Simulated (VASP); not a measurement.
# Si13O23 (a cell with a defect) in VASP: notebook

Runs on Si13O23 (a cell with a defect). Level: PBE. Tasks: single point, relaxation of the atoms.

Everything below comes from runs of VASP 6.6.1. Logs are shortened: lines on timing, memory, paths and dates and some standing lists are left out, and cuts for length are marked.

## 1. The cell of the first run

The cell holds a defect, 36 atoms: a = 7.452 Å, b = 7.452 Å, c = 8.692 Å, α = 90.00°, β = 90.00°, γ = 95.34°.

## 2. Single point, PBE

Contents of INCAR:

```
ALGO     = Normal         # electronic algorithm
EDIFF    = 1E-6           # SCF threshold, eV
ENCUT    = 520            # plane-wave cutoff, eV
GGA      = PE             # functional
ISIF     = 2              # what is computed and relaxed
ISMEAR   = 0              # smearing method
LASPH    = True           # aspherical terms in the spheres
LCHARG   = True           # write CHGCAR
LELF     = True           # ELF
LREAL    = Auto         
LUSENCCL = False        
LVHAR    = True         
LWAVE    = False          # write WAVECAR
NBANDS   = 119            # bands
NELECT   = 192.0        
NELM     = 80             # most SCF steps
PREC     = Accurate       # precision mode
SIGMA    = 0.01           # smearing width, eV
```

Contents of KPOINTS:

```
Automatic mesh
0
Gamma
  2 2 2
  0.5 0.5 0.5
```

Contents of POSCAR:

```
Si13O23
1.0
    5.0184321724      0.0000000000      5.5095000252
    5.0184321724      0.0000000000     -5.5095000252
    0.0000000000      8.6921794969      0.0000000000
Si O
13 23
Direct
    0.5476157274      0.2250189391      0.2373111430
    0.0416644655      0.7183870109      0.2308662481
    0.8068192914      0.4295387695      0.7507674767
    0.2846062958      0.9827172738      0.7288214807
    0.6221453236      0.6533006869      0.2483820902
    0.1313862822      0.1295172890      0.2592627872
    0.8622213642      0.8594083714      0.7526293353
    0.4058949670      0.3908999287      0.7870095853
    0.3446009935      0.6704011689      0.5111644593
    0.8184282056      0.1326456593      0.4951872948
    0.5597580404      0.9179813870     -0.0041924038
    0.0895948462      0.4147639693      0.0056608468
    0.0975484725      0.5313534285      0.4183123952
    0.6660000173      0.1290464903      0.3638310393
    0.3943487569      0.9151865970      0.8759540905
    0.9653289930      0.3578988822      0.8543482744
    0.5442097790      0.6876883911      0.4174434557
    0.0135624206      0.1100981607      0.4187535492
    0.7508193974      0.9049563414      0.9069609008
    0.2984832158      0.4120364522      0.9486708274
    0.1336950299      0.9273738522      0.1884699431
    0.6174468570      0.4356504871      0.2117394918
    0.3275972409      0.2005417309      0.7069485004
    0.8347424484      0.6447157113      0.7251056977
    0.5099734039      0.7488977946      0.1112424719
    0.0421500199      0.2480522188      0.1251617232
    0.7754325603      0.9617901912      0.6098583065
    0.4013838764      0.5604806335      0.6744071805
    0.3408642474      0.1996662577      0.2938973356
    0.8211386787      0.7547031348      0.2308431269
    0.6154776499      0.3810254392      0.8394157120
    0.0717095023      0.9365264443      0.7717360095
    0.5744376246      0.1135086077      0.0798900608
    0.0467841771      0.6148405602      0.0541908733
    0.7934894515      0.3133990982      0.5935801099
    0.3486403767      0.8859826410      0.5763685811
```

Potentials or basis: VASP PAW PBE potentials, release 64 (Si, O).

On the command line:

```
$ cat potpaw_PBE.64/Si/POTCAR potpaw_PBE.64/O/POTCAR > POTCAR
$ mpirun -np 1 vasp_std > vasp.out
```

OUTCAR:

```text
EDIFF = 1E-6
   ENCUT = 520
   GGA = PE
   ISIF = 2
   ISMEAR = 0
   LASPH = True
   LREAL = Auto
   NELECT = 192.0
   NELM = 80
   PREC = Accurate

 ion  position               nearest neighbor table
   1  0.548  0.225  0.237-  29 1.61  14 1.62  22 1.62  33 1.62  11 3.11   6 3.12  10 3.14
   2  0.042  0.718  0.231-  21 1.68  30 1.69  34 1.72  13 2.21  12 3.04   6 3.08   5 3.12
   3  0.807  0.430  0.751-  24 1.61  16 1.62  35 1.62  31 1.63   8 2.99  12 3.07  10 3.14
   4  0.285  0.983  0.729-  36 1.60  15 1.62  32 1.64  23 1.64   9 3.06   8 3.13
   5  0.622  0.653  0.248-  30 1.61  17 1.61  22 1.65  25 1.65  11 3.02   9 3.09   2 3.12
   6  0.131  0.130  0.259-  29 1.63  21 1.63  18 1.64  26 1.64   2 3.08  12 3.10  10 3.11   1 3.12

   7  0.862  0.859  0.753-  24 1.61  32 1.62  27 1.62  19 1.63  10 3.06
   8  0.406  0.391  0.787-  28 1.60  20 1.63  31 1.64  23 1.64   3 2.99  12 3.05   4 3.13
   9  0.345  0.670  0.511-  17 1.69  36 1.70  28 1.71  13 2.18   4 3.06   5 3.09
  10  0.818  0.133  0.495-  14 1.61  35 1.62  18 1.62  27 1.63   7 3.06   6 3.11   1 3.14   3 3.14

  11  0.560  0.918  0.996-  15 1.61  33 1.62  25 1.63  19 1.63   5 3.02   1 3.11
  12  0.090  0.415  0.006-  34 1.61  26 1.63  20 1.64  16 1.64   2 3.04   8 3.05   3 3.07   6 3.10

  13  0.098  0.531  0.418-   9 2.18   2 2.21
  14  0.666  0.129  0.364-  10 1.61   1 1.62
  15  0.394  0.915  0.876-  11 1.61   4 1.62
  16  0.965  0.358  0.854-   3 1.62  12 1.64
  17  0.544  0.688  0.417-   5 1.61   9 1.69
  18  0.014  0.110  0.419-  10 1.62   6 1.64
[... 16 lines left out ...]
  35  0.793  0.313  0.594-   3 1.62  10 1.62
  36  0.349  0.886  0.576-   4 1.60   9 1.70

  LATTYP: Found a base centered orthorhombic cell.
 ALAT       =    10.0368643448
 B/A-ratio  =     1.0978528425
 C/A-ratio  =     0.8660254038

  Lattice vectors:

 A1 = (   5.0184321724,   0.0000000000,   5.5095000252)
 A2 = (   5.0184321724,   0.0000000000,  -5.5095000252)
 A3 = (   0.0000000000,   8.6921794969,   0.0000000000)

Analysis of symmetry for initial positions (statically):
=====================================================================
 Subroutine PRICEL returns:
 Original cell was already a primitive cell.

 Routine SETGRP: Setting up the symmetry group for a
 base centered orthorhombic supercell.

 Subroutine GETGRP returns: Found  1 space group operations
 (whereof  1 operations were pure point group operations)
 out of a pool of  8 trial point group operations.

The static configuration has the point symmetry C_1 .

Analysis of symmetry for dynamics (positions and initial velocities):
=====================================================================
 Subroutine PRICEL returns:
 Original cell was already a primitive cell.

 Routine SETGRP: Setting up the symmetry group for a
 base centered orthorhombic supercell.

 Subroutine GETGRP returns: Found  1 space group operations
 (whereof  1 operations were pure point group operations)
 out of a pool of  8 trial point group operations.

The dynamic configuration has the point symmetry C_1 .

 Subroutine INISYM returns: Found  1 space group operations
 (whereof  1 operations are pure point group operations),
 and found     1 'primitive' translations

----------------------------------------------------------------------------------------

                                     Primitive cell

  volume of cell :     480.6610

  direct lattice vectors                    reciprocal lattice vectors
     5.018432172  0.000000000  5.509500025     0.099632711 -0.000000000  0.090752336
     5.018432172  0.000000000 -5.509500025     0.099632711  0.000000000 -0.090752336
     0.000000000  8.692179497  0.000000000    -0.000000000  0.115045945  0.000000000

  length of vectors
     7.452466169  7.452466169  8.692179497     0.134768927  0.134768927  0.115045945

  position of ions in fractional coordinates (direct lattice)
     0.547615727  0.225018939  0.237311143
     0.041664465  0.718387011  0.230866248
     0.806819291  0.429538769  0.750767477
     0.284606296  0.982717274  0.728821481
     0.622145324  0.653300687  0.248382090
     0.131386282  0.129517289  0.259262787
[... 28 lines left out ...]
     0.793489452  0.313399098  0.593580110
     0.348640377  0.885982641  0.576368581

  ion indices of the primitive-cell ions
   primitive index   ion index
                 1           1
                 2           2
                 3           3
                 4           4
                 5           5
                 6           6
[... 28 lines left out ...]
                35          35
                36          36

----------------------------------------------------------------------------------------

 KPOINTS: Automatic mesh

Automatic generation of k-mesh.
 Grid dimensions read from file:
 generate k-points for:    2    2    2

 Generating k-lattice:

  Cartesian coordinates                     Fractional coordinates (reciprocal lattice)
     0.049816355 -0.000000000  0.045376168     0.500000000  0.000000000  0.000000000
     0.049816355  0.000000000 -0.045376168     0.000000000  0.500000000  0.000000000
    -0.000000000  0.057522972  0.000000000     0.000000000  0.000000000  0.500000000

  Length of vectors
     0.067384463  0.067384463  0.057522972

  Shift w.r.t. Gamma in fractional coordinates (k-lattice)
     0.500000000  0.500000000  0.500000000

 Subroutine IBZKPT returns following result:
 ===========================================

 Found      4 irreducible k-points:

 Following reciprocal coordinates:
            Coordinates               Weight
  0.250000  0.250000  0.250000      2.000000
 -0.250000 -0.250000  0.250000      2.000000
 -0.250000  0.250000  0.250000      2.000000
  0.250000 -0.250000  0.250000      2.000000
   k-points           NKPTS =      4   k-points in BZ     NKDIM =      4   number of bands    NBANDS=    119
   number of dos      NEDOS =    301   number of ions     NIONS =     36
   total plane-waves  NPLWV = 219520
   dimension x,y,z NGX =    56 NGY =   56 NGZ =   70
   dimension x,y,z NGXF=   112 NGYF=  112 NGZF=  140
   ions per type =              13  23
   NGX,Y,Z   is equivalent  to a cutoff of  12.49, 12.49, 13.39 a.u.
   NGXF,Y,Z  is equivalent  to a cutoff of  24.98, 24.98, 26.78 a.u.
 SYSTEM =  unknown system
   PREC   = accura    normal or accurate (medium, high low for compatibility)
   ISTART =      0    job   : 0-new  1-cont  2-samecut
   ICHARG =      2    charge: 1-file 2-atom 10-const
   ISPIN  =      1    spin polarized calculation?
   LNONCOLLINEAR =      F non collinear calculations
   LSORBIT =      F    spin-orbit coupling
   LASPH  =      T    aspherical Exc in radial PAW
   ENCUT  =  520.0 eV  38.22 Ry    6.18 a.u.  13.86 13.86 16.16*2*pi/ulx,y,z
   NELM   =     80;   NELMIN=  2; NELMDL= -5     # of ELM steps
   EDIFF  = 0.1E-05   stopping-criterion for ELM
   LREAL  =      T    real-space projection
   EDIFFG = 0.1E-04   stopping-criterion for IOM
   NSW    =      0    number of steps for IOM
   IBRION =     -1    ionic relax: 0-MD 1-quasi-New 2-CG
   NFREE  =      0    steps in history (QN), initial steepest desc. (CG)
   ISIF   =      2    stress and relaxation
   ISYM   =      2    0-nonsym 1-usesym 2-fastsym
   POTIM  = 0.5000    time-step for ionic-motion
   TEBEG  =    0.0;   TEEND  =   0.0 temperature during run
   PSTRESS=    0.0 pullay stress
   NELECT =     192.0000    total number of electrons
   NUPDOWN=      -1.0000    fix difference up-down
   EMIN   =  10.00;   EMAX   =-10.00  energy-range for DOS
   EFERMI =   0.00;   METHOD = LEGACY
   ISMEAR =     0;   SIGMA  =   0.01  broadening in eV -4-tet -1-fermi 0-gaus
   EFERMI_NEDOS =   21; number of points for ismear=-14 and -15
   IALGO  =     38    algorithm
   IMIX   =      4    mixing-type and parameters
     AMIX     =   0.40;   BMIX     =  1.00
     AMIX_MAG =   1.60;   BMIX_MAG =  1.00
  volume/ion in A,a.u.               =      13.35        90.10
  Fermi-wavevector in a.u.,A,eV,Ry     =   1.205671  2.278388 19.778018  1.453643
  Thomas-Fermi vector in A             =   2.341361
   LORBIT       =      0    0 simple, 1 ext, 2 COOP (PROOUT), +10 PAW based schemes
   GGA     = PE    functional components
   LHFCALC =     F    Hartree Fock is set to
   AEXX    =    0.0000 exact exchange contribution
   IVDW    =     0    specifies the selected vdW correction
   LEPSILON=     F    determine dielectric tensor
   LRPA    =     F    only Hartree local field effects (RPA)
 non-spin polarized calculation
 Gauss-broadening in eV      SIGMA  =   0.01
  energy-cutoff  :      520.00
  volume of cell :      480.66
 maximum number of plane-waves:     12951
   NGX = 27   NGY = 27   NGZ = 33

 number of electron     191.9999996 magnetization

 Free energy of the ion-electron system (eV)
  ---------------------------------------------------
  ext. energy  EPLUGINS =         0.00000000
  ---------------------------------------------------
  free energy    TOTEN  =      -267.04103738 eV

  energy without entropy =     -267.04103738  energy(sigma->0) =     -267.04103738

 E-fermi :   5.3737     XC(G=0):  -9.1987

 val. band max:        5.3259516506   @ k =   0.2500  -0.2500   0.2500
 cond. band min:       7.4449879761   @ k =   0.2500  -0.2500   0.2500
 fundamental gap:      2.1190363255
 Fermi energy:         5.3736867522

 k-point     1 :       0.2500    0.2500    0.2500
  band No.  band energies     occupation
      1     -18.4088      2.00000
      2     -18.1784      2.00000
      3     -18.0407      2.00000
      4     -17.8490      2.00000
      5     -17.7186      2.00000
      6     -17.5180      2.00000
[... 100 lines left out ...]
    107       9.8695      0.00000
    108       9.9559      0.00000

 k-point     2 :      -0.2500   -0.2500    0.2500
  band No.  band energies     occupation
      1     -18.4179      2.00000
      2     -18.1179      2.00000
      3     -18.0669      2.00000
      4     -17.9260      2.00000
      5     -17.6777      2.00000
      6     -17.4770      2.00000
[... 100 lines left out ...]
    107       9.8713      0.00000
    108      10.0378      0.00000

 k-point     3 :      -0.2500    0.2500    0.2500
  band No.  band energies     occupation
      1     -18.4283      2.00000
      2     -18.1670      2.00000
      3     -18.0152      2.00000
      4     -17.8715      2.00000
      5     -17.6456      2.00000
      6     -17.5421      2.00000
[... 100 lines left out ...]
    107       9.8118      0.00000
    108      10.0189      0.00000

 k-point     4 :       0.2500   -0.2500    0.2500
  band No.  band energies     occupation
      1     -18.4223      2.00000
      2     -18.1696      2.00000
      3     -18.0611      2.00000
      4     -17.8065      2.00000
      5     -17.6534      2.00000
      6     -17.5446      2.00000
[... 100 lines left out ...]
    107       9.8421      0.00000
    108      10.0066      0.00000
 [bands above 108 left out]

------------------------ aborting loop because EDIFF is reached ----------------------------------------

  FORCE on cell =-STRESS in cart. coord.  units (eV):
  Direction    XX          YY          ZZ          XY          YZ          ZX
  --------------------------------------------------------------------------------------
  -------------------------------------------------------------------------------------
  Total       21.2713951     25.2255213     22.5726501      3.1881262      1.6084638      3.6739020
  in kB       70.9034923     84.0836978     75.2409381     10.6269137      5.3614585     12.2461400
  external PRESSURE =      76.7427094 kB  Pullay stress =       0.0000000 kB

 VOLUME and BASIS-vectors are now :
 -----------------------------------------------------------------------------
  energy-cutoff  :      520.00
  volume of cell :      480.66
      direct lattice vectors                 reciprocal lattice vectors
     5.018432172  0.000000000  5.509500025     0.099632711 -0.000000000  0.090752336
     5.018432172  0.000000000 -5.509500025     0.099632711  0.000000000 -0.090752336
     0.000000000  8.692179497  0.000000000    -0.000000000  0.115045945  0.000000000

 POSITION                                       TOTAL-FORCE (eV/Angst)
 -----------------------------------------------------------------------------------
      3.87741      2.06275      1.77735         0.011497     -0.002754      0.009671
      3.81427      2.00673     -3.72840         0.014057      0.004134      0.010198
      6.20458      6.52581      2.07863         0.012660     -0.019266      0.002206
      6.35998      6.33505     -3.84624        -0.009487      0.022260     -0.026133
      6.40074      2.15898     -0.17165        -0.023222     -0.016632      0.002950
      1.30933      2.25356      0.01030         0.005529      0.021698     -0.001600
[... 28 lines left out ...]
      5.55485      5.15950      2.64506         0.000720      0.003678      0.000084
      6.19587      5.00990     -2.96049        -0.008209     -0.027843      0.024834
 -----------------------------------------------------------------------------------
    total drift:                               -0.018325      0.002267     -0.014651

  FREE ENERGIE OF THE ION-ELECTRON SYSTEM (eV)
  ---------------------------------------------------
  free  energy   TOTEN  =      -267.0410373845 eV

  energy  without entropy=     -267.0410373845  energy(sigma->0) =     -267.04103738
```

Wall time 2.2 min (1 × NVIDIA H100 80GB with 1 thread of AMD EPYC 7R13 (Zen 3), shared host); peak memory 1.5 GiB.

What came out:

```yaml
Free_energy: -267.0410 eV
Largest_force: 0.043 eV/Å
```

Forces in eV/Å, atoms in the order of the input:
```
Si   0.011 -0.003  0.010
Si   0.014  0.004  0.010
Si   0.013 -0.019  0.002
Si  -0.009  0.022 -0.026
Si  -0.023 -0.017  0.003
Si   0.006  0.022 -0.002
Si  -0.002  0.015  0.010
Si  -0.005  0.022  0.006
Si  -0.004 -0.002 -0.005
Si  -0.026 -0.006  0.000
Si   0.007 -0.010 -0.006
Si  -0.030 -0.012  0.025
Si   0.008 -0.007 -0.006
O    0.012 -0.004 -0.003
O    0.009 -0.011 -0.009
O    0.011  0.003  0.007
O   -0.017  0.020 -0.010
O    0.006 -0.011  0.001
O   -0.008 -0.004 -0.001
O   -0.005  0.000  0.001
O   -0.015 -0.001  0.019
O    0.011  0.011 -0.014
O    0.002  0.011 -0.003
O   -0.005  0.010  0.007
O   -0.008  0.011  0.012
O    0.007  0.004 -0.003
O    0.007  0.000 -0.003
O    0.010 -0.031 -0.027
O   -0.007 -0.006 -0.012
O    0.029 -0.002  0.019
O   -0.006  0.002  0.000
O    0.005 -0.014  0.005
O   -0.009  0.004 -0.001
O    0.018  0.020 -0.033
O    0.001  0.004  0.000
O   -0.008 -0.028  0.025
```

Levels at points of the mesh, in eV from the Fermi level:
| k point | band 94 | band 95 | band 96 | band 97 | band 98 | band 99 |
| --- | --- | --- | --- | --- | --- | --- |
| (0.25, 0.25, 0.25) | -2.70 | -1.27 | -0.05 | 2.17 | 3.05 | 3.19 |

Caveat: the cell carries a net charge on a neutralising background, which shifts energy and pressure; the cell is charged against a uniform background, so pressure and absolute levels hang on convention.

(Continued in part 2 of 2.)
